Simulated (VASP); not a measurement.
AlAs, 2 atoms in the cell. The cell holds a slab with vacuum, 2 atoms: a = 3.891 Å, b = 3.891 Å, c = 28.000 Å, α = 90.00°, β = 90.00°, γ = 120.00°. 

* Program: VASP 6.6.1
* Task: single point
* Functional: PBE
* Dispersion: D3(BJ)
* Potentials or basis: VASP PAW PBE potentials, release 64 (Al, As)
* Cutoff: 400 eV
* k mesh: 9 × 9 × 1
* Occupations: gaussian, width 0.02 eV
* Spin: no spin polarisation
* Dipole correction: yes
* Further INCAR settings: ALGO = Normal; EDIFF = 1e-06; NBANDS = 11; NELMDL = -8

Potentials or basis: VASP PAW PBE potentials, release 64 (Al, As).

Run with:

```console
$ cat potpaw_PBE.64/Al/POTCAR potpaw_PBE.64/As/POTCAR > POTCAR
$ mpirun -np 1 vasp_std > vasp.out
```

Hardware: 1 thread of Intel Xeon 8481C (shared host).

Problem. Estimate the wall time of this run.

Solution. Wall time 70 s on 1 thread of Intel Xeon 8481C, with other jobs on the host, peak memory 0.39 GiB. Counts: scf iterations 25, k points 12.
